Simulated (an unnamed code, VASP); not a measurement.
**One calculation of Zr, two programs**

Contents of INCAR:

```
PREC = Accurate
ENCUT = 520
EDIFF = 1E-7
ISMEAR = 0
SIGMA = 0.15
LREAL = False
LASPH = True
NELM = 60
ALGO = Fast
ISIF = 2
LWAVE = False
LCHARG = True
GGA = PE
LELF = True
LVHAR = True
NBANDS = 12
```

The input KPOINTS:

```
Automatic mesh
0
Gamma
  20 20 20
```

Contents of POSCAR:

```
Zr
1.0
    0.2829381660      2.4049744111      2.4049744111
    2.4049744111      0.2829381660      2.4049744111
    2.4049744111      2.4049744111      0.2829381660
Zr
1
Direct
    0.0000000000      0.0000000000      0.0000000000
```

Input for the unnamed code:

```yaml
crystal:
  lattice:
    - [0.282938166, 2.4049744111, 2.4049744111]
    - [2.4049744111, 0.282938166, 2.4049744111]
    - [2.4049744111, 2.4049744111, 0.282938166]
  atoms:
    - { symbol: Zr, position: [0.0, 0.0, 0.0] }
basis:
  ecutwfc: 420
kpoints:
  mp_grid: { grid: [20, 20, 20] }
hamiltonian:
  xc: pbe
scf:
  occupations: { method: gaussian, width: 0.15 }
output:
  forces: true
  stress: true
  eigenvalues: true
```

Alike in both runs: task single point; functional PBE; k mesh 20 × 20 × 20; occupations gaussian, width 0.15 eV; no spin polarisation.

|  | VASP | unnamed code |
| --- | --- | --- |
| version | VASP 6.6.1 | unnamed code |
| potentials or method | VASP PAW PBE potentials, release 64 (Zr_sv) | scalar-relativistic, plane waves, PAW |
| plane-wave cutoff (eV) | 520 | 420 |
| valence electrons in the cell | 12 | 12 |

VASP gave:

```
gap on the k mesh at the Fermi level (eV)                     : none
pressure (GPa)                                                : 1.2
traceless stress, the component that is largest in VASP (GPa) : -2.71
```

**Question.** Which values does the unnamed code return?

**Answer.** gap on the k mesh at the Fermi level (eV): none; pressure (GPa): 1.2; traceless stress, the component that is largest in VASP (GPa): -2.69.

A gap of «none» marks a metal or a gap that the smearing closes. The functional is the same, so the differences come from potentials, cutoffs and numerics.
